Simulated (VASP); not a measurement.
Input of a VASP 6.6.1 run:

Contents of INCAR:

```
ALGO     = Normal         # electronic algorithm
EDIFF    = 1E-8           # SCF threshold, eV
ENCUT    = 600            # plane-wave cutoff, eV
IBRION   = 6              # ionic algorithm
ISIF     = 3              # what is computed and relaxed
ISMEAR   = 0              # smearing method
ISPIN    = 2              # spin polarisation
KPAR     = 4            
LASPH    = True           # aspherical terms in the spheres
LCHARG   = True           # write CHGCAR
LMAXMIX  = 4              # l up to which the mixer works
LORBIT   = 11             # projections on sites
LREAL    = False          # projectors in reciprocal space
LWAVE    = False          # write WAVECAR
MAGMOM   = 2.21 1.32 1.32 1.32 # initial moments
NBANDS   = 30             # bands
NELM     = 150            # most SCF steps
NFREE    = 2            
NSW      = 1              # ionic steps
POTIM    = 0.015          # step
PREC     = Accurate       # precision mode
SIGMA    = 0.2            # smearing width, eV
```

File KPOINTS:

```
k-points
0
Gamma
  12 12 12
```

Contents of POSCAR:

```
FeCo3
1.0
    3.4205536838      0.0000000000      0.0000000000
    0.0000000000      3.4205536838      0.0000000000
    0.0000000000      0.0000000000      3.4205536838
Fe Co
1 3
Direct
    0.0000000000      0.0000000000      0.0000000000
    0.5000000000      0.5000000000      0.0000000000
    0.5000000000      0.0000000000      0.5000000000
    0.0000000000      0.5000000000      0.5000000000
```

Potentials or basis: VASP PAW LDA potentials, release 64 (Fe, Co).

Command:

```bash
$ cat potpaw_LDA.64/Fe/POTCAR potpaw_LDA.64/Co/POTCAR > POTCAR
$ mpirun -np 4 vasp_std > vasp.out
```

Problem. What does it give for the elastic constants C11, C12, C44?

Solution. 216, 67, 177 GPa.

Problem. Predict the Voigt bulk modulus.

Solution. 116 GPa.

Problem. Predict the site moments.

Solution. Fe +1.80; Co +0.80 μB.

Problem. Estimate the highest phonon frequency at Γ.

Solution. 263 cm⁻¹.

Problem. What does it give for the net moment?

Solution. 4.26 μB per cell.

Clamped-ion elastic tensor (GPa):
```
216  67  67   0   0   0
 67 216  67   0   0   0
 67  67 216   0   0   0
  0   0   0 177   0   0
  0   0   0   0 177   0
  0   0   0   0   0 177
```

Note on the elastic constants: the cell is under a tension of 5.0 GPa (a pressure of −5.0 GPa), the mean of the first three numbers on the first "in kB" line of OUTCAR. By the convention of its IBRION = 6 tables, VASP leaves the pressure out of the nine constants of the upper-left block (C11, C12, …, C33). The slopes of stress against strain, which give the moduli and decide stability, include it. So 5.0 GPa was taken from those nine, and the others, such as C44, are unchanged. That makes C11 216 GPa in place of 221, and the Voigt bulk modulus 116 GPa in place of 121.

Caveat: the cell is under stress, which shifts elastic constants.

The LDA elastic-constant run behind this (4 atoms in its input) needed 36 min (wall time) on 4 MPI ranks of AMD EPYC 9R45 (Zen 5). The host was shared with other jobs, which can slow a run.
